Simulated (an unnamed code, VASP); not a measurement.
This is a calculation of CdS for the unnamed code.

Contents of input.yaml:

```yaml
crystal:
  lattice:
    - [0.0, 2.9165, 2.9165]
    - [2.9165, 0.0, 2.9165]
    - [2.9165, 2.9165, 0.0]
  atoms:
    - { symbol: Cd, position: [0.0, 0.0, 0.0] }
    - { symbol: S, position: [0.75, 0.75, 0.75] }
hamiltonian:
  xc: { exchange: pbe, correlation: pbe, exx: { coeff: 0.5, omega: 0.2 } }
  pseudopotentials: { kind: paw }
kpoints:
  mp_grid: { grid: [4, 4, 4] }
scf:
  occupations: { method: fermi_dirac, width: 0.05 }
output:
  forces: true
  stress: true
  eigenvalues: true
```

Potentials or basis: unnamed-code PAW.

Launch:

```sh
$ dft run input.yaml --threads 2 --pin off --max-ram 5632MiB --backend cpu --events-out ev --progress --plain --runs-dir out
```

Translate it to VASP 6.6.1. Potentials there: VASP PAW PBE potentials, release 64 (Cd, S).

As run (the cutoff follows the program's own potentials):

File POSCAR:

```
CdS
1.0
    0.0000000000      2.9165000000      2.9165000000
    2.9165000000      0.0000000000      2.9165000000
    2.9165000000      2.9165000000      0.0000000000
Cd S
1 1
Direct
    0.0000000000      0.0000000000      0.0000000000
    0.7500000000      0.7500000000      0.7500000000
```

File INCAR.step1:

```
SYSTEM = CdS
PREC = Accurate
ENCUT = 520
EDIFF = 1E-5
ISMEAR = -1
SIGMA = 0.05
LREAL = .False.
LASPH = .True.
NELM = 100
ALGO = Normal
ISIF = 2
LWAVE = .True.
LCHARG = .False.
NBANDS = 16
GGA = PE
```

Contents of INCAR.step2:

```
SYSTEM = CdS
PREC = Accurate
ENCUT = 520
EDIFF = 1E-7
ISMEAR = -1
SIGMA = 0.05
LREAL = .False.
LASPH = .True.
NELM = 100
ALGO = Normal
ISIF = 2
LWAVE = .False.
LCHARG = .False.
GGA = PE
LHFCALC = .True.
AEXX = 0.5
HFSCREEN = 0.2
PRECFOCK = Normal
NBANDS = 16
ISTART = 1
```

File KPOINTS:

```
regular mesh
0
Gamma
  4 4 4
  0 0 0
```

Potentials or basis: VASP PAW PBE potentials, release 64 (Cd, S).

Run with:

```sh
$ cat potpaw_PBE.64/Cd/POTCAR potpaw_PBE.64/S/POTCAR > POTCAR
$ cp INCAR.step1 INCAR
$ mpirun -np 1 vasp_std > vasp.out
$ cp INCAR.step2 INCAR
$ mpirun -np 1 vasp_std > vasp.out
```

Both were run:

|  | VASP | unnamed code | unnamed code less VASP |
| --- | --- | --- | --- |
| gap on the k mesh at the Fermi level (eV) | 3.35 | 3.35 | -0.002 |
| least direct gap on the mesh (eV) | 3.35 | 3.35 | -0.002 |
| pressure (GPa) | 1.2 | 0.9 | -0.28 |

VASP's potentials were made for PBE, not for PBE-based screened hybrid. VASP's potentials hold 18 valence electrons a cell and the unnamed code's 26, so a difference there can come from the potentials and not from the codes.

The k mesh is coarse, so the values compare programs but aren't converged.

Run times:

- unnamed code: 8.4 s of wall time on 2 threads of an Intel Xeon 6975P-C (Granite Rapids), started by `dft run input.yaml --threads 2 --pin off --max-ram 5632MiB --backend cpu --events-out ev --progress --plain --runs-dir out`.

Each run was timed once on a host shared with other jobs, which can slow it. A time includes anything else that the run computed. The unnamed code was a development build.
